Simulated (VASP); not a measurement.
A run of VASP 6.6.1 is set up as follows.

INCAR

```
PREC = Accurate
ENCUT = 520
EDIFF = 1E-6
ISMEAR = -1
SIGMA = 0.02
LREAL = Auto
LASPH = True
NELM = 120
ALGO = Normal
ISIF = 2
LWAVE = False
LCHARG = False
GGA = PE
NELECT = 198.0
NBANDS = 124
GGA_COMPAT = False
```

The input KPOINTS:

```
regular mesh
0
Gamma
  1 1 1
```

The input POSCAR:

```
NaSi12O24
1.0
   -2.4582790000      4.2578640000      5.4316250000
    4.9165580000      0.0000000000      5.4316250000
    4.9165580000      8.5157280000      0.0000000000
Si O Na
12 24 1
Direct
    0.3488919505      0.9674912682      0.0225659538
   -0.0375847545     -0.0416364731      0.2707614396
    0.1113084723      0.5738271915      0.9613580498
    0.3881860056      0.9376603111      0.5408881990
   -0.0159979150      0.0095541712      0.7751559170
    0.0799956929      0.5310369170      0.4914775600
    0.9028318044      0.3659413528      0.3233035346
    0.4947893663      0.5044696031      0.5230033380
    0.5387244380      0.0946403469      0.2126752533
    0.9092482109      0.4270369707      0.8268047988
    0.4888495503      0.5300536325      0.0363850394
    0.6094368619      0.0761774800      0.6955953414
    0.4974478836      1.0516281296      0.0764508407
    0.5031279526      0.3296430874      0.1899132527
    0.1130518477      0.0244944667      0.1034838839
    0.3260917690      0.5693492822      0.9530419004
    0.8987213811      0.1337320743      0.3506531192
    0.9759261060      0.4619492996      0.1306804734
    0.5606125149      1.0111822979      0.5679594457
    0.5655154080      0.3256911830      0.6692924319
    0.1598867914      0.0341803616      0.6285691355
    0.3068315370      0.4465709898      0.5129981893
    0.9188671445      0.1903220945      0.8418292206
    0.9401186761      0.5613840970      0.6594036979
    0.0181301946      0.3977858526      0.4204225519
    0.0710231003      0.7571452656      0.3720989325
    0.6762304461      0.5193049600      0.3687885202
    0.7589323255      0.9689667839      0.2388837892
    0.4256631337      0.6980889663      0.5818509312
    0.3718227200      0.0272291291      0.3699072383
    0.1022643638      0.4388812418      0.8696346627
   -0.0131135883      0.7999499402      0.9144533357
    0.7006055929      0.5206495563      0.9169993062
    0.8026258828      0.9497042210      0.7320370200
    0.4331982395      0.7300632154      0.0899865298
    0.4173582742      0.0088861738      0.8421529233
    0.7229044313      0.7299572813      0.1177904281
```

Potentials or basis: VASP PAW PBE potentials, release 64 (Si, O, Na_pv).

Run with:

```sh
$ cat potpaw_PBE.64/Si/POTCAR potpaw_PBE.64/O/POTCAR potpaw_PBE.64/Na_pv/POTCAR > POTCAR
$ mpirun -np 1 vasp_gam > vasp.out
```

Q: Predict the largest force.

A: 6.853 eV/Å.

Forces in eV/Å, atoms in the order of the input:
```
Si  -0.167  0.340  1.179
Si  -0.700  0.153  1.177
Si   1.384  0.234 -3.091
Si   0.882  0.128  0.632
Si  -2.040 -0.891 -3.965
Si   1.461  0.596  1.535
Si  -0.629 -2.719 -0.112
Si  -0.960  1.811 -1.392
Si   1.336  0.956 -0.970
Si  -3.039  0.451  0.482
Si  -0.406  2.713 -0.716
Si   4.443 -4.437 -2.745
O   -0.171 -0.893 -0.524
O    0.734 -2.311  2.278
O   -0.297  0.281  0.097
O   -1.243  0.222  0.421
O    2.260  0.670  2.059
O    1.111  1.939  0.289
O   -0.017 -0.292 -0.421
O   -1.944 -0.540 -0.142
O   -0.973  0.717  0.366
O   -0.219 -1.351 -0.541
O    2.978  0.311  1.528
O   -1.661 -2.570  0.198
O   -0.338  1.150  0.555
O   -0.343  0.178 -1.092
O   -0.842 -0.065 -0.365
O   -0.626 -1.345 -1.500
O    1.212  0.172  0.917
O   -1.095 -0.677  0.798
O   -1.301 -0.910 -1.054
O    0.478  0.435  1.342
O    1.514  0.414 -0.600
O   -1.981  3.667  3.493
O    0.008  1.026 -0.466
O    0.746  0.326  0.213
Na   0.444  0.112  0.137
```

Caveat: the k points lie up to 0.94 Å⁻¹ apart, too coarse for converged energies, forces and pressures; the cell carries a net charge on a neutralising background, which shifts energy and pressure; the atoms stand as in a frame of molecular dynamics.

Timing: the PBE single point behind this (37 atoms in its input) took 2.2 min on one MPI rank of Intel Xeon 8481C. The host was shared with other jobs, which can slow a run.
